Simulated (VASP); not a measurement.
MgSe, 2 atoms in the cell. The structure is cubic, space group Pm-3m (No. 221). The conventional cell has a = 3.454 Å, b = 3.454 Å, c = 3.454 Å, α = 90.00°, β = 90.00°, γ = 90.00°. Within 3.9 Å of Mg (site symmetry m-3m) lie 8 Se at 2.99 Å and 6 Mg at 3.45 Å. Within 3.9 Å of Se (site symmetry m-3m) lie 8 Mg at 2.99 Å and 6 Se at 3.45 Å. 

* Program: VASP 6.6.1
* Task: single point
* Functional: PBE
* Potentials or basis: VASP PAW PBE potentials, release 64 (Mg, Se)
* Cutoff: 600 eV
* k mesh: 4 × 4 × 4
* Occupations: gaussian, width 0.15 eV
* Spin: no spin polarisation
* Dipole correction: no
* Further INCAR settings: ALGO = Normal; EDIFF = 1e-06; NBANDS = 11

Potentials or basis: VASP PAW PBE potentials, release 64 (Mg, Se).

The run is started by

```console
$ cat potpaw_PBE.64/Mg/POTCAR potpaw_PBE.64/Se/POTCAR > POTCAR
$ mpirun -np 1 vasp_std > vasp.out
```

Hardware: 1 thread of Intel(R) Xeon(R) 6975P-C (Granite Rapids) (shared host).

Question: Estimate the wall time of this run.

Answer: It took 4.4 s on 1 thread of Intel(R) Xeon(R) 6975P-C (Granite Rapids) (shared host), peak memory 0.15 GiB. Counts: scf iterations 16, k points 10.
